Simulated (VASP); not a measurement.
Wanted: the native input for a VASP 6.6.1 run.

* Task: single point
* Functional: PBE0
* Potentials or basis: VASP PAW PBE potentials, release 64 (Ag)
* Cutoff: 520 eV
* k mesh: 6 × 6 × 6
* Occupations: fermi-dirac, width 0.05 eV
* Spin: no spin polarisation
* Dipole correction: no
* Grid for exact exchange (PRECFOCK): Normal
* Further INCAR settings: ALGO = Normal; EDIFF = 1e-06; NBANDS = 12
* Share of exact exchange: 0.25

Ag:

```xyz
1
Lattice="-1.6557 1.6557 1.6557 1.6557 -1.6557 1.6557 1.6557 1.6557 -1.6557" Properties=species:S:1:pos:R:3 pbc="T T T"
Ag    0.0000    0.0000    0.0000
```

This isn't the form of Ag at room conditions, which is fcc.

The input as run:

POSCAR

```
Ag
1.0
   -1.6556540000      1.6556540000      1.6556540000
    1.6556540000     -1.6556540000      1.6556540000
    1.6556540000      1.6556540000     -1.6556540000
Ag
1
Direct
    0.0000000000      0.0000000000      0.0000000000
```

INCAR.step1

```
SYSTEM = Ag
  PREC = Accurate
  ENCUT = 520
  EDIFF = 1E-5
  ISMEAR = -1
  SIGMA = 0.05
  LREAL = .FALSE.
  LASPH = .TRUE.
  NELM = 80
  ALGO = Normal
  ISIF = 2
  LWAVE = .TRUE.
  NBANDS = 12
  GGA = PE
```

INCAR.step2

```
SYSTEM = Ag
  PREC = Accurate
  ENCUT = 520
  EDIFF = 1E-6
  ISMEAR = -1
  SIGMA = 0.05
  LREAL = .FALSE.
  LASPH = .TRUE.
  NELM = 80
  ALGO = Normal
  ISIF = 2
  LWAVE = .FALSE.
  LCHARG = .TRUE.
  GGA = PE
  LHFCALC = .TRUE.
  AEXX = 0.25
  PRECFOCK = Normal
  LELF = .TRUE.
  LVHAR = .TRUE.
  NBANDS = 12
  ISTART = 1
```

KPOINTS

```
regular mesh
0
G
  6 6 6
  0 0 0
```

Potentials or basis: VASP PAW PBE potentials, release 64 (Ag).

Launch:

```bash
$ cat potpaw_PBE.64/Ag/POTCAR > POTCAR
$ cp INCAR.step1 INCAR
$ mpirun -np 1 vasp_std > vasp.out
$ cp INCAR.step2 INCAR
$ mpirun -np 1 vasp_std > vasp.out
```

Results of the run:

```
Pressure               : -1.4 GPa
Band gap on the k mesh : zero (an odd number of electrons rules out a gap without spin polarisation)
```

Caveat: the k points lie up to 0.45 Å⁻¹ apart, too coarse for converged energies and pressures of a metal; the PAW data sets were made with another functional, which shifts forces and pressure a little.

It took 3.8 min on 1 thread of Intel(R) Xeon(R) Platinum 8488C (Sapphire Rapids) (shared host), peak memory 0.15 GiB.
